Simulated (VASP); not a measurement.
Wanted: the native input for a VASP 6.6.1 run.

| Item | Value |
| --- | --- |
| Task | single point |
| Functional | PBEsol |
| Potentials or basis | VASP PAW PBE potentials, release 64 (Sn_d, C) |
| Cutoff | 520 eV |
| k mesh | 8 × 8 × 8 |
| Occupations | gaussian, width 0.1 eV |
| Spin | no spin polarisation |
| Dipole correction | no |
| Further INCAR settings | ALGO = Normal; EDIFF = 1e-07; NBANDS = 18 |

The structure of SnC2 lies in POSCAR:

```
SnC2
1.0
   -1.6992811195      2.1540363989      2.8159806302
    1.6992811195     -2.1540363989      2.8159806302
    1.6992811195      2.1540363989     -2.8159806302
Sn C
1 2
Direct
    0.0000000000      0.0000000000      0.0000000000
    0.3454717013      0.5000000000      0.8454717013
    0.6545282987      0.5000000000      0.1545282987
```

These files were run (other wordings do the same):

INCAR

```
SYSTEM = SnC2
PREC     = Accurate       ! precision mode
ENCUT    = 520            ! plane-wave cutoff, eV
EDIFF    = 1E-7           ! SCF threshold, eV
ISMEAR   = 0              ! smearing method
SIGMA    = 0.1            ! smearing width, eV
LREAL    = .False.        ! projectors in reciprocal space
LASPH    = .True.         ! aspherical terms in the spheres
NELM     = 80             ! most SCF steps
ALGO     = Normal         ! electronic algorithm
ISIF     = 2              ! what is computed and relaxed
LWAVE    = .False.        ! write WAVECAR
LCHARG   = .True.         ! write CHGCAR
GGA      = PS             ! functional
LELF     = .True.         ! ELF
LVHAR    = .True.       
NBANDS   = 18             ! bands
```

KPOINTS

```
Automatic mesh
0
Gamma
  8 8 8
  0 0 0
```

Potentials or basis: VASP PAW PBE potentials, release 64 (Sn_d, C).

The run is started by

```console
$ cat potpaw_PBE.64/Sn_d/POTCAR potpaw_PBE.64/C/POTCAR > POTCAR
$ mpirun -np 1 vasp_std > vasp.out
```

Results of the run:

The pressure is 0.2 GPa. The largest force is 0.099 eV/Å and the band gap on the k mesh is zero (bands 11 and 12 overlap by 1.88 eV).

Caveat: the PAW data sets were made with another functional, which shifts forces and pressure a little; spin-orbit coupling is left out, which moves the levels of the heavy elements.

It took 120 s on 1 thread of Intel(R) Xeon(R) Platinum 8259CL CPU @ 2.50GHz (Skylake/Cascade Lake), on a shared host, peak memory 0.21 GiB.
